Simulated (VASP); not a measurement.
# Zr3MoS2 (an interface model) in VASP: single point with PBEsol+D3(BJ)

Aim: the single point of Zr3MoS2 (an interface model) with PBEsol+D3(BJ).

Everything below comes from runs of VASP 6.6.1. Logs are shortened: lines on timing, memory, paths and dates and some standing lists are left out, and cuts for length are marked.

**1. The cell of the first run**

The cell holds layers of an interface, 6 atoms: a = 3.140 Å, b = 3.140 Å, c = 25.049 Å, α = 90.00°, β = 90.00°, γ = 120.00°.

**2. Single point, PBEsol+D3(BJ)**

Input file INCAR:

```
ALGO = Normal
DIPOL = 0.5 0.5 0.513
EDIFF = 1E-6
ENCUT = 400
GGA = PS
GGA_COMPAT = False
IDIPOL = 3
ISIF = 2
ISMEAR = 1
IVDW = 12
LASPH = True
LCHARG = False
LDIPOL = True
LREAL = False
LWAVE = False
NBANDS = 40
NELM = 120
NELMDL = -8
PREC = Accurate
SIGMA = 0.1
```

Input file KPOINTS:

```
k-points
0
Gamma
  12 12 1
```

Input file POSCAR:

```
Zr3MoS2
1.0
    1.5697548269      2.7188951156      0.0000000000
   -3.1395096538      0.0000000000      0.0000000000
    0.0000000000      0.0000000000     25.0491205147
Zr S Mo
3 2 1
Direct
    0.3333333333      0.6666666667      0.2794509291
    0.6666666667      0.3333333333      0.3774076875
    0.3333333333      0.6666666667      0.4805399685
    0.3333333333      0.6666666667      0.5841352421
    0.3333333333      0.6666666667      0.7096762791
    1.0000000000      0.0000000000      0.6478359075
```

Potentials or basis: VASP PAW PBE potentials, release 64 (Zr_sv, S, Mo_sv).

Command:

```sh
> cat potpaw_PBE.64/Zr_sv/POTCAR potpaw_PBE.64/S/POTCAR potpaw_PBE.64/Mo_sv/POTCAR > POTCAR
> mpirun -np 1 vasp_std > vasp.out
```

OUTCAR:

```text
EDIFF = 1E-6
   ENCUT = 400
   GGA = PS
   ISIF = 2
   ISMEAR = 1
   IVDW = 12
   LASPH = True
   LREAL = False
   NELM = 120
   NELMDL = -8
   PREC = Accurate
 IVDW          = 12

 ion  position               nearest neighbor table
   1  0.333  0.667  0.279-   2 3.05   2 3.05   2 3.05
   2  0.667  0.333  0.377-   1 3.05   1 3.05   1 3.05   3 3.16   3 3.16   3 3.16
   3  0.333  0.667  0.481-   4 2.59   2 3.16   2 3.16   2 3.16
   4  0.333  0.667  0.584-   6 2.41   6 2.41   6 2.41   3 2.59
   5  0.333  0.667  0.710-   6 2.38   6 2.38   6 2.38
   6  0.000  0.000  0.648-   5 2.38   5 2.38   5 2.38   4 2.41   4 2.41   4 2.41

  LATTYP: Found a hexagonal cell.
 ALAT       =     3.1395096538
 C/A-ratio  =     7.9786728748

  Lattice vectors:

 A1 = (   1.5697548269,   2.7188951156,   0.0000000000)
 A2 = (  -3.1395096538,   0.0000000000,   0.0000000000)
 A3 = (   0.0000000000,   0.0000000000,  25.0491205147)

Analysis of symmetry for initial positions (statically):
=====================================================================
 Subroutine PRICEL returns:
 Original cell was already a primitive cell.

 Routine SETGRP: Setting up the symmetry group for a
 hexagonal supercell.

 Subroutine GETGRP returns: Found  6 space group operations
 (whereof  6 operations were pure point group operations)
 out of a pool of 24 trial point group operations.

The static configuration has the point symmetry C_3v.

Analysis of symmetry for dynamics (positions and initial velocities):
=====================================================================
 Subroutine PRICEL returns:
 Original cell was already a primitive cell.

 Routine SETGRP: Setting up the symmetry group for a
 hexagonal supercell.

 Subroutine GETGRP returns: Found  6 space group operations
 (whereof  6 operations were pure point group operations)
 out of a pool of 24 trial point group operations.

The dynamic configuration has the point symmetry C_3v.

 Subroutine INISYM returns: Found  6 space group operations
 (whereof  6 operations are pure point group operations),
 and found     1 'primitive' translations

----------------------------------------------------------------------------------------

                                     Primitive cell

  volume of cell :     213.8192

  direct lattice vectors                    reciprocal lattice vectors
     1.569754827  2.718895116  0.000000000     0.000000000  0.367796461  0.000000000
    -3.139509654  0.000000000  0.000000000    -0.318521078  0.183898230  0.000000000
     0.000000000  0.000000000 25.049120515     0.000000000  0.000000000  0.039921561

  length of vectors
     3.139509654  3.139509654 25.049120515     0.367796461  0.367796461  0.039921561

  position of ions in fractional coordinates (direct lattice)
     0.333333333  0.666666667  0.279450929
     0.666666667  0.333333333  0.377407688
     0.333333333  0.666666667  0.480539968
     0.333333333  0.666666667  0.584135242
     0.333333333  0.666666667  0.709676279
     0.000000000  0.000000000  0.647835908

  ion indices of the primitive-cell ions
   primitive index   ion index
                 1           1
                 2           2
                 3           3
                 4           4
                 5           5
                 6           6

----------------------------------------------------------------------------------------

 KPOINTS: k-points

Automatic generation of k-mesh.
 Grid dimensions read from file:
 generate k-points for:   12   12    1

 Generating k-lattice:

  Cartesian coordinates                     Fractional coordinates (reciprocal lattice)
     0.000000000  0.030649705  0.000000000     0.083333333  0.000000000  0.000000000
    -0.026543423  0.015324853  0.000000000     0.000000000  0.083333333  0.000000000
     0.000000000  0.000000000  0.039921561     0.000000000  0.000000000  1.000000000

  Length of vectors
     0.030649705  0.030649705  0.039921561

  Shift w.r.t. Gamma in fractional coordinates (k-lattice)
     0.000000000  0.000000000  0.000000000

 Subroutine IBZKPT returns following result:
 ===========================================

 Found     19 irreducible k-points:

 Following reciprocal coordinates:
            Coordinates               Weight
  0.000000  0.000000  0.000000      1.000000
  0.083333  0.000000  0.000000      6.000000
  0.166667  0.000000  0.000000      6.000000
  0.250000  0.000000  0.000000      6.000000
  0.333333  0.000000  0.000000      6.000000
  0.416667  0.000000  0.000000      6.000000
[... 11 lines left out ...]
  0.333333  0.250000  0.000000     12.000000
  0.333333  0.333333  0.000000      2.000000
   k-points           NKPTS =     19   k-points in BZ     NKDIM =     19   number of bands    NBANDS=     40
   number of dos      NEDOS =    301   number of ions     NIONS =      6
   total plane-waves  NPLWV =  67200
   dimension x,y,z NGX =    20 NGY =   20 NGZ =  168
   dimension x,y,z NGXF=    40 NGYF=   40 NGZF=  336
   ions per type =               3   2   1
   NGX,Y,Z   is equivalent  to a cutoff of  10.59, 10.59, 11.15 a.u.
   NGXF,Y,Z  is equivalent  to a cutoff of  21.18, 21.18, 22.30 a.u.
 SYSTEM =  unknown system
   PREC   = accura    normal or accurate (medium, high low for compatibility)
   ISTART =      0    job   : 0-new  1-cont  2-samecut
   ICHARG =      2    charge: 1-file 2-atom 10-const
   ISPIN  =      1    spin polarized calculation?
   LNONCOLLINEAR =      F non collinear calculations
   LSORBIT =      F    spin-orbit coupling
   LASPH  =      T    aspherical Exc in radial PAW
   ENCUT  =  400.0 eV  29.40 Ry    5.42 a.u.   5.12  5.12 40.85*2*pi/ulx,y,z
   NELM   =    120;   NELMIN=  2; NELMDL= -8     # of ELM steps
   EDIFF  = 0.1E-05   stopping-criterion for ELM
   LREAL  =      F    real-space projection
   EDIFFG = 0.1E-04   stopping-criterion for IOM
   NSW    =      0    number of steps for IOM
   IBRION =     -1    ionic relax: 0-MD 1-quasi-New 2-CG
   NFREE  =      0    steps in history (QN), initial steepest desc. (CG)
   ISIF   =      2    stress and relaxation
   ISYM   =      2    0-nonsym 1-usesym 2-fastsym
   POTIM  = 0.5000    time-step for ionic-motion
   TEBEG  =    0.0;   TEEND  =   0.0 temperature during run
   PSTRESS=    0.0 pullay stress
   NELECT =      62.0000    total number of electrons
   NUPDOWN=      -1.0000    fix difference up-down
   EMIN   =  10.00;   EMAX   =-10.00  energy-range for DOS
   EFERMI =   0.00;   METHOD = LEGACY
   ISMEAR =     1;   SIGMA  =   0.10  broadening in eV -4-tet -1-fermi 0-gaus
   EFERMI_NEDOS =   21; number of points for ismear=-14 and -15
   IALGO  =     38    algorithm
   IMIX   =      4    mixing-type and parameters
     AMIX     =   0.40;   BMIX     =  1.00
     AMIX_MAG =   1.60;   BMIX_MAG =  1.00
  volume/ion in A,a.u.               =      35.64       240.49
  Fermi-wavevector in a.u.,A,eV,Ry     =   1.083569  2.047648 15.974889  1.174121
  Thomas-Fermi vector in A             =   2.219638
   LORBIT       =      0    0 simple, 1 ext, 2 COOP (PROOUT), +10 PAW based schemes
   GGA     = PS    functional components
   LHFCALC =     F    Hartree Fock is set to
   AEXX    =    0.0000 exact exchange contribution
   IVDW    =    12    specifies the selected vdW correction
   LEPSILON=     F    determine dielectric tensor
   LRPA    =     F    only Hartree local field effects (RPA)
 non-spin polarized calculation
 Methfessel and Paxton  Order N= 1 SIGMA  =   0.10
  energy-cutoff  :      400.00
  volume of cell :      213.82
 maximum number of plane-waves:      3905
   NGX = 11   NGY = 11   NGZ = 81

 dipolmoment           0.000000      0.000000     -0.010829 electrons x Angstroem

 number of electron      62.0000000 magnetization

 dipolmoment           0.000000      0.000000      0.017225 electrons x Angstroem

 Free energy of the ion-electron system (eV)
  ---------------------------------------------------
  ext. energy  EPLUGINS =         0.00000000
  ---------------------------------------------------
  free energy    TOTEN  =       -49.54399065 eV

  energy without entropy =      -49.54595501  energy(sigma->0) =      -49.54464544

 E-fermi :   2.8995     XC(G=0):  -6.8329

 val. band max:        2.8930730658   @ k =   0.0000   0.0000   0.0000
 cond. band min:       2.9321908308   @ k =   0.2500   0.0000   0.0000
 fundamental gap:      0.0391177650
 Fermi energy:         2.8994532439

 k-point     1 :       0.0000    0.0000    0.0000
  band No.  band energies     occupation
      1     -58.8988      2.00000
      2     -45.7021      2.00000
      3     -45.5941      2.00000
      4     -45.2601      2.00000
      5     -33.0990      2.00000
      6     -32.8666      2.00000
[... 32 lines left out ...]
     39       4.4546     -0.00000
     40       4.8254     -0.00000

 k-point     2 :       0.0833    0.0000    0.0000
  band No.  band energies     occupation
      1     -58.8958      2.00000
      2     -45.6935      2.00000
      3     -45.5859      2.00000
      4     -45.2529      2.00000
      5     -33.0931      2.00000
      6     -32.8965      2.00000
[... 32 lines left out ...]
     39       4.5865     -0.00000
     40       4.6353     -0.00000

 k-point     3 :       0.1667    0.0000    0.0000
  band No.  band energies     occupation
      1     -58.8874      2.00000
      2     -45.6701      2.00000
      3     -45.5633      2.00000
      4     -45.2330      2.00000
      5     -33.0768      2.00000
      6     -32.9779      2.00000
[... 32 lines left out ...]
     39       4.6968     -0.00000
     40       5.0965      0.00000

 k-point     4 :       0.2500    0.0000    0.0000
  band No.  band energies     occupation
      1     -58.8760      2.00000
      2     -45.6380      2.00000
      3     -45.5322      2.00000
      4     -45.2058      2.00000
      5     -33.0877      2.00000
      6     -33.0544      2.00000
[... 32 lines left out ...]
     39       5.2346      0.00000
     40       5.3644      0.00000
[... 557 lines left out ...]
     39       5.1613      0.00000
     40       6.1098      0.00000

 k-point    18 :       0.3333    0.2500    0.0000
  band No.  band energies     occupation
      1     -58.8487      2.00000
      2     -45.5611      2.00000
      3     -45.4576      2.00000
      4     -45.1407      2.00000
      5     -33.2269      2.00000
      6     -33.0938      2.00000
[... 32 lines left out ...]
     39       5.3216      0.00000
     40       6.3762      0.00000

 k-point    19 :       0.3333    0.3333    0.0000
  band No.  band energies     occupation
      1     -58.8472      2.00000
      2     -45.5567      2.00000
      3     -45.4534      2.00000
      4     -45.1370      2.00000
      5     -33.1941      2.00000
      6     -33.1449      2.00000
[... 32 lines left out ...]
     39       5.1704      0.00000
     40       6.5569      0.00000

------------------------ aborting loop because EDIFF is reached ----------------------------------------

 vacuum level on the upper side and lower side of the slab       (xc-potential included)        -0.231        -0.597

 Edisp (eV)   -2.44577

 E8    (eV) :    -1.7208

  FORCE on cell =-STRESS in cart. coord.  units (eV):
  Direction    XX          YY          ZZ          XY          YZ          ZX
  --------------------------------------------------------------------------------------
  -------------------------------------------------------------------------------------
  Total      -3.47188    -3.47188    -0.19654     0.00000     0.00000     0.00000
  in kB     -26.01526   -26.01526    -1.47272     0.00000     0.00000     0.00000
  external pressure =      -17.83 kB  Pullay stress =        0.00 kB

 VOLUME and BASIS-vectors are now :
 -----------------------------------------------------------------------------
  energy-cutoff  :      400.00
  volume of cell :      213.82
      direct lattice vectors                 reciprocal lattice vectors
     1.569754827  2.718895116  0.000000000     0.000000000  0.367796461  0.000000000
    -3.139509654  0.000000000  0.000000000    -0.318521078  0.183898230  0.000000000
     0.000000000  0.000000000 25.049120515     0.000000000  0.000000000  0.039921561

 POSITION                                       TOTAL-FORCE (eV/Angst)
 -----------------------------------------------------------------------------------
     -1.56975      0.90630      7.00000         0.000000      0.000000      0.005590
      0.00000      1.81260      9.45373        -0.000000     -0.000000      0.003666
     -1.56975      0.90630     12.03710        -0.000000     -0.000000     -0.030280
     -1.56975      0.90630     14.63207         0.000000      0.000000     -0.005749
     -1.56975      0.90630     17.77677         0.000000     -0.000000      0.002603
      0.00000      0.00000     16.22772         0.000000      0.000000      0.024170
 -----------------------------------------------------------------------------------
    total drift:                                0.000000     -0.000000      0.001346

  FREE ENERGIE OF THE ION-ELECTRON SYSTEM (eV)
  ---------------------------------------------------
  free  energy   TOTEN  =       -51.9897570466 eV

  energy  without entropy=      -51.9917214070  energy(sigma->0) =      -51.99041183

 vacuum level on the upper side and lower side of the slab         7.345         6.949
```

Wall time 7 min (1 thread of Intel Xeon (Emerald Rapids), shared host); peak memory 0.32 GiB.

Results:

```
Free energy                : -51.9898 eV
Largest force              : 0.030 eV/Å
Band gap on the k mesh     : zero (bands 31 and 32 overlap by 1.25 eV)
Dispersion energy per atom : -0.408 eV
```

Forces on the atoms (eV/Å):
```
Zr   0.000  0.000  0.006
Zr   0.000  0.000  0.004
Zr   0.000  0.000 -0.030
S    0.000  0.000 -0.006
S    0.000  0.000  0.003
Mo   0.000  0.000  0.024
```

Caveat: the PAW data sets were made with another functional, which shifts forces and pressure a little.

The gap in the log of VASP goes by the Fermi energy; the results here count the filled bands.